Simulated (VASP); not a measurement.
# Dy3Be2Se (P6/mmm) in VASP: relaxation of cell and atoms with PBE

Aim: the relaxation of cell and atoms of Dy3Be2Se with PBE.

Everything below comes from runs of VASP 6.6.1. Logs are shortened: lines on timing, memory, paths and dates and some standing lists are left out, and cuts for length are marked.

### Step 1. The cell of the first run

The structure is hexagonal, space group P6/mmm (No. 191). The conventional cell has a = 5.055 Å, b = 5.055 Å, c = 5.655 Å, α = 90.00°, β = 90.00°, γ = 120.00°. Dy (site symmetry -6m2) has 2 Be at 2.83 Å and 3 Dy at 2.92 Å and 3 Se at 2.92 Å within 3.7 Å. Dy (site symmetry 6/mmm) has 2 Se at 2.83 Å and 6 Be at 2.92 Å within 3.7 Å. Be (site symmetry -6m2) has 5 Dy at 2.83 to 2.92 Å and 3 Be at 2.92 Å within 3.7 Å. Se (site symmetry 6/mmm) has 8 Dy at 2.83 to 2.92 Å within 3.7 Å.

The cell was built from a structure type or drawn by symmetry, and may not be a known phase.

### Step 2. Relaxation of cell and atoms, PBE

File INCAR:

```
SYSTEM = Dy3Be2Se
ALGO     = Normal         ! electronic algorithm
EDIFF    = 1E-7           ! SCF threshold, eV
EDIFFG   = -0.01          ! ionic threshold
ENCUT    = 600            ! plane-wave cutoff, eV
GGA      = PE             ! functional
GGA_COMPAT= .FALSE.      
IBRION   = 2              ! ionic algorithm
ISIF     = 3              ! what is computed and relaxed
ISMEAR   = 0              ! smearing method
LASPH    = .TRUE.         ! aspherical terms in the spheres
LCHARG   = .FALSE.        ! write CHGCAR
LMAXMIX  = 6              ! l up to which the mixer works
LREAL    = .FALSE.        ! projectors in reciprocal space
LWAVE    = .FALSE.        ! write WAVECAR
NELM     = 200            ! most SCF steps
NELMIN   = 4            
NSW      = 100            ! ionic steps
PREC     = Accurate       ! precision mode
SIGMA    = 0.1            ! smearing width, eV
```

File KPOINTS:

```
k-points
0
G
  12 12 8
  0 0 0
```

File POSCAR:

```
Dy3Be2Se
1.0
    5.0551328692      0.0000000000      0.0000000000
   -2.5275664346      4.3778734842      0.0000000000
    0.0000000000      0.0000000000      5.6554065682
Dy Be Se
3 2 1
Direct
    0.3333333333      0.6666666667      0.5000000000
    0.6666666667      0.3333333333      0.5000000000
    0.0000000000      0.0000000000      0.0000000000
    0.3333333333      0.6666666667      0.0000000000
    0.6666666667      0.3333333333      0.0000000000
    0.0000000000      0.0000000000      0.5000000000
```

Potentials or basis: VASP PAW PBE potentials, release 64 (Dy_3, Be, Se), 4f in core.

Command:

```sh
$ cat potpaw_PBE.64/Dy_3/POTCAR potpaw_PBE.64/Be/POTCAR potpaw_PBE.64/Se/POTCAR > POTCAR
$ mpirun -np 1 vasp_std > vasp.out
```

OUTCAR:

```text
SYSTEM = Dy3Be2Se
   EDIFF = 1E-7
   EDIFFG = -0.01
   ENCUT = 600
   GGA = PE
   IBRION = 2
   ISIF = 3
   ISMEAR = 0
   LASPH = .TRUE.
   LREAL = .FALSE.
   NELM = 200
   NELMIN = 4
   NSW = 100
   PREC = Accurate

 ion  position               nearest neighbor table
   1  0.333  0.667  0.500-   4 2.83   4 2.83   2 2.92   6 2.92   2 2.92   6 2.92   6 2.92   2 2.92

   2  0.667  0.333  0.500-   5 2.83   5 2.83   1 2.92   1 2.92   6 2.92   6 2.92   6 2.92   1 2.92

   3  0.000  0.000  0.000-   6 2.83   6 2.83   4 2.92   5 2.92   4 2.92   5 2.92   5 2.92   4 2.92

   4  0.333  0.667  0.000-   1 2.83   1 2.83   3 2.92   3 2.92   3 2.92
   5  0.667  0.333  0.000-   2 2.83   2 2.83   3 2.92   3 2.92   3 2.92
   6  0.000  0.000  0.500-   3 2.83   3 2.83   1 2.92   2 2.92   1 2.92   2 2.92   2 2.92   1 2.92

  LATTYP: Found a hexagonal cell.
 ALAT       =     5.0551328692
 C/A-ratio  =     1.1187453850

  Lattice vectors:

 A1 = (   5.0551328692,   0.0000000000,   0.0000000000)
 A2 = (  -2.5275664346,   4.3778734842,   0.0000000000)
 A3 = (   0.0000000000,   0.0000000000,   5.6554065682)

Analysis of symmetry for initial positions (statically):
=====================================================================
 Subroutine PRICEL returns:
 Original cell was already a primitive cell.

 Routine SETGRP: Setting up the symmetry group for a
 hexagonal supercell.

 Subroutine GETGRP returns: Found 24 space group operations
 (whereof 24 operations were pure point group operations)
 out of a pool of 24 trial point group operations.

The static configuration has the point symmetry D_6h.

Analysis of symmetry for dynamics (positions and initial velocities):
=====================================================================
 Subroutine PRICEL returns:
 Original cell was already a primitive cell.

 Routine SETGRP: Setting up the symmetry group for a
 hexagonal supercell.

 Subroutine GETGRP returns: Found 24 space group operations
 (whereof 24 operations were pure point group operations)
 out of a pool of 24 trial point group operations.

The dynamic configuration has the point symmetry D_6h.

 Subroutine INISYM returns: Found 24 space group operations
 (whereof 24 operations are pure point group operations),
 and found     1 'primitive' translations

----------------------------------------------------------------------------------------

                                     Primitive cell

  volume of cell :     125.1583

  direct lattice vectors                    reciprocal lattice vectors
     5.055132869  0.000000000  0.000000000     0.197818737  0.114210701  0.000000000
    -2.527566435  4.377873484  0.000000000     0.000000000  0.228421402  0.000000000
     0.000000000  0.000000000  5.655406568     0.000000000  0.000000000  0.176821947

  length of vectors
     5.055132869  5.055132869  5.655406568     0.228421402  0.228421402  0.176821947

  position of ions in fractional coordinates (direct lattice)
     0.333333333  0.666666667  0.500000000
     0.666666667  0.333333333  0.500000000
     0.000000000  0.000000000  0.000000000
     0.333333333  0.666666667  0.000000000
     0.666666667  0.333333333  0.000000000
     0.000000000  0.000000000  0.500000000

  ion indices of the primitive-cell ions
   primitive index   ion index
                 1           1
                 2           2
                 3           3
                 4           4
                 5           5
                 6           6

----------------------------------------------------------------------------------------

 KPOINTS: k-points

Automatic generation of k-mesh.
 Grid dimensions read from file:
 generate k-points for:   12   12    8

 Generating k-lattice:

  Cartesian coordinates                     Fractional coordinates (reciprocal lattice)
     0.016484895  0.009517558  0.000000000     0.083333333  0.000000000  0.000000000
     0.000000000  0.019035117  0.000000000     0.000000000  0.083333333  0.000000000
     0.000000000  0.000000000  0.022102743     0.000000000  0.000000000  0.125000000

  Length of vectors
     0.019035117  0.019035117  0.022102743

  Shift w.r.t. Gamma in fractional coordinates (k-lattice)
     0.000000000  0.000000000  0.000000000

 Subroutine IBZKPT returns following result:
 ===========================================

 Found     95 irreducible k-points:

 Following reciprocal coordinates:
            Coordinates               Weight
  0.000000  0.000000  0.000000      1.000000
  0.083333  0.000000  0.000000      6.000000
  0.166667  0.000000  0.000000      6.000000
  0.250000  0.000000  0.000000      6.000000
  0.333333  0.000000  0.000000      6.000000
  0.416667  0.000000  0.000000      6.000000
[... 16 lines left out ...]
  0.250000  0.000000  0.125000     12.000000
  0.333333  0.000000  0.125000     12.000000
 [... further k-points ...]
   k-points           NKPTS =     95   k-points in BZ     NKDIM =     95   number of bands    NBANDS=     22
   number of dos      NEDOS =    301   number of ions     NIONS =      6
   total plane-waves  NPLWV =  76800
   dimension x,y,z NGX =    40 NGY =   40 NGZ =   48
   dimension x,y,z NGXF=    80 NGYF=   80 NGZF=   96
   ions per type =               3   2   1
   NGX,Y,Z   is equivalent  to a cutoff of  13.15, 13.15, 14.11 a.u.
   NGXF,Y,Z  is equivalent  to a cutoff of  26.31, 26.31, 28.22 a.u.
 SYSTEM =  Dy3Be2Se
   PREC   = accura    normal or accurate (medium, high low for compatibility)
   ISTART =      0    job   : 0-new  1-cont  2-samecut
   ICHARG =      2    charge: 1-file 2-atom 10-const
   ISPIN  =      1    spin polarized calculation?
   LNONCOLLINEAR =      F non collinear calculations
   LSORBIT =      F    spin-orbit coupling
   LASPH  =      T    aspherical Exc in radial PAW
   ENCUT  =  600.0 eV  44.10 Ry    6.64 a.u.  10.10 10.10 11.30*2*pi/ulx,y,z
   NELM   =    200;   NELMIN=  4; NELMDL= -5     # of ELM steps
   EDIFF  = 0.1E-06   stopping-criterion for ELM
   LREAL  =      F    real-space projection
   EDIFFG = -.1E-01   stopping-criterion for IOM
   NSW    =    100    number of steps for IOM
   IBRION =      2    ionic relax: 0-MD 1-quasi-New 2-CG
   NFREE  =      1    steps in history (QN), initial steepest desc. (CG)
   ISIF   =      3    stress and relaxation
   ISYM   =      2    0-nonsym 1-usesym 2-fastsym
   POTIM  = 0.5000    time-step for ionic-motion
   TEBEG  =    0.0;   TEEND  =   0.0 temperature during run
   PSTRESS=    0.0 pullay stress
   NELECT =      37.0000    total number of electrons
   NUPDOWN=      -1.0000    fix difference up-down
   EMIN   =  10.00;   EMAX   =-10.00  energy-range for DOS
   EFERMI =   0.00;   METHOD = LEGACY
   ISMEAR =     0;   SIGMA  =   0.10  broadening in eV -4-tet -1-fermi 0-gaus
   EFERMI_NEDOS =   21; number of points for ismear=-14 and -15
   IALGO  =     38    algorithm
   IMIX   =      4    mixing-type and parameters
     AMIX     =   0.40;   BMIX     =  1.00
     AMIX_MAG =   1.60;   BMIX_MAG =  1.00
  volume/ion in A,a.u.               =      20.86       140.77
  Fermi-wavevector in a.u.,A,eV,Ry     =   1.090575  2.060888 16.182141  1.189354
  Thomas-Fermi vector in A             =   2.226802
   LORBIT       =      0    0 simple, 1 ext, 2 COOP (PROOUT), +10 PAW based schemes
   GGA     = PE    functional components
   LHFCALC =     F    Hartree Fock is set to
   AEXX    =    0.0000 exact exchange contribution
   IVDW    =     0    specifies the selected vdW correction
   LEPSILON=     F    determine dielectric tensor
   LRPA    =     F    only Hartree local field effects (RPA)
 conjugate gradient relaxation of ions
 non-spin polarized calculation
 Gauss-broadening in eV      SIGMA  =   0.10
  energy-cutoff  :      600.00
  volume of cell :      125.16
 maximum number of plane-waves:      4212
   NGX = 21   NGY = 21   NGZ = 23

--------------------------------------- Ionic step        1  -------------------------------------------

 number of electron      37.0000002 magnetization

 Free energy of the ion-electron system (eV)
  ---------------------------------------------------
  ext. energy  EPLUGINS =         0.00000000
  ---------------------------------------------------
  free energy    TOTEN  =       -25.14542482 eV

  energy without entropy =      -25.13004184  energy(sigma->0) =      -25.13773333

------------------------ aborting loop because EDIFF is reached ----------------------------------------

  FORCE on cell =-STRESS in cart. coord.  units (eV):
  Direction    XX          YY          ZZ          XY          YZ          ZX
  --------------------------------------------------------------------------------------
  -------------------------------------------------------------------------------------
  Total        0.2577090      0.2577090      0.2883612      0.0000000      0.0000000      0.0000000
  in kB        3.2989870      3.2989870      3.6913718      0.0000000      0.0000000      0.0000000
  external PRESSURE =       3.4297819 kB  Pullay stress =       0.0000000 kB
[... 65 lines left out ...]
  energy  without entropy=      -25.1305998825  energy(sigma->0) =      -25.13835402

--------------------------------------- Ionic step        3  -------------------------------------------

 number of electron      37.0000003 magnetization

 Free energy of the ion-electron system (eV)
  ---------------------------------------------------
  ext. energy  EPLUGINS =         0.00000000
  ---------------------------------------------------
  free energy    TOTEN  =       -25.14614056 eV

  energy without entropy =      -25.13065364  energy(sigma->0) =      -25.13839710

 E-fermi :   4.5770     XC(G=0): -10.2197

 val. band max:        4.5713591449   @ k =   0.3333   0.2500   0.3750
 cond. band min:       4.5896607896   @ k =   0.2500   0.2500   0.3750
 fundamental gap:      0.0183016447
 Fermi energy:         4.5770131205

 k-point     1 :       0.0000    0.0000    0.0000
  band No.  band energies     occupation
      1     -19.7911      2.00000
      2     -19.7911      2.00000
      3     -19.1715      2.00000
      4     -19.0494      2.00000
      5     -19.0494      2.00000
      6     -18.9255      2.00000
[... 574 lines left out ...]
      6     -18.8847      2.00000
[... 14 lines left out ...]
     21       5.3656      0.00000
     22       5.8959      0.00000

 [... further k-points ...]
[... 5 lines left out ...]
  --------------------------------------------------------------------------------------
  -------------------------------------------------------------------------------------
  Total        0.0086054      0.0086054     -0.0182759      0.0000000      0.0000000      0.0000000
  in kB        0.1095727      0.1095727     -0.2327079      0.0000000      0.0000000      0.0000000
  external PRESSURE =      -0.0045209 kB  Pullay stress =       0.0000000 kB
[... 21 lines left out ...]
  FREE ENERGIE OF THE ION-ELECTRON SYSTEM (eV)
  ---------------------------------------------------
  free  energy   TOTEN  =       -25.1461405553 eV

  energy  without entropy=      -25.1306536434  energy(sigma->0) =      -25.13839710

 reached required accuracy - stopping structural energy minimisation
```

It took 5.6 min on 1 thread of Intel Xeon 6975P-C (Granite Rapids), shared host; peak memory 0.5 GiB.

What came out:

```
Free energy                           : -25.1461 eV
Relaxed volume                        : 20.97 Å³/atom
Relaxed cell                          : a = 5.064 Å, b = 5.064 Å, c = 5.666 Å, α = 90.00°, β = 90.00°, γ = 120.00°
Space group after relaxing (to 0.1 Å) : P6/mmm (No. 191)
Energy gained by relaxing             : 0.1 meV/atom
Ionic steps                           : 3
Pressure after relaxing               : 0.0 GPa
Band gap on the k mesh                : zero (an odd number of electrons rules out a gap without spin polarisation)
```

The path:
| step | energy change (eV) | largest force (eV/Å) | pressure (GPa) | volume (Å³) |
| --- | --- | --- | --- | --- |
| 1 | 0.0000 | 0.0000 | 0.34 | 125.16 |
| 2 | -0.0007 | 0.0000 | -0.07 | 125.97 |
| 3 | -0.0007 | 0.0000 | 0.00 | 125.83 |

Final structure:
```
Dy Be Se
1.0
     5.06380    0.00000    0.00000
    -2.53190    4.38538    0.00000
     0.00000    0.00000    5.66625
Dy Be Se
3 2 1
Direct
  0.33333 0.66667 0.50000
  0.66667 0.33333 0.50000
  0.00000 0.00000 0.00000
  0.33333 0.66667 0.00000
  0.66667 0.33333 0.00000
  0.00000 0.00000 0.50000
```

Caveat: spin-orbit coupling is left out, which moves the levels of the heavy elements; the 4f electrons are frozen in the core, so they carry no moment and show no levels; the run has no spin polarisation.
